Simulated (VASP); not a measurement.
Input of a VASP 6.6.1 run:

Contents of INCAR:

```
SYSTEM = RbBr
PREC = Accurate ; ENCUT = 500
EDIFF = 1E-6 ; ISMEAR = -1
SIGMA = 0.05 ; LREAL = .False.
LASPH = .True. ; NELM = 120
ALGO = Normal ; ISIF = 2
LWAVE = .False. ; LCHARG = .False.
GGA = PE ; NBANDS = 15
GGA_COMPAT = .False.
```

Contents of KPOINTS:

```
Automatic mesh
0
Gamma
  7 7 7
  0 0 0
```

POSCAR

```
RbBr
1.0
    0.0000000000      3.4720972769      3.4720972769
    3.4720972769      0.0000000000      3.4720972769
    3.4720972769      3.4720972769      0.0000000000
Rb Br
1 1
Direct
    0.0000000000      0.0000000000      0.0000000000
    0.5000000000      0.5000000000      0.5000000000
```

Potentials or basis: VASP PAW PBE potentials, release 64 (Rb_sv, Br).

Launch:

```bash
$ cat potpaw_PBE.64/Rb_sv/POTCAR potpaw_PBE.64/Br/POTCAR > POTCAR
$ mpirun -np 1 vasp_std > vasp.out
```

Question: Predict the pressure.

Answer: 0.4 GPa.

Question: Estimate the band gap on the k mesh.

Answer: 4.26 eV.

Caveat: an odd mesh through Γ misses points on the zone boundary, where band edges can lie.

The PBE single point behind this (2 atoms in its input) took 43 s (wall time) on one MPI rank of Intel Xeon Platinum 8375C (Ice Lake). The host was shared, so the time is rough.
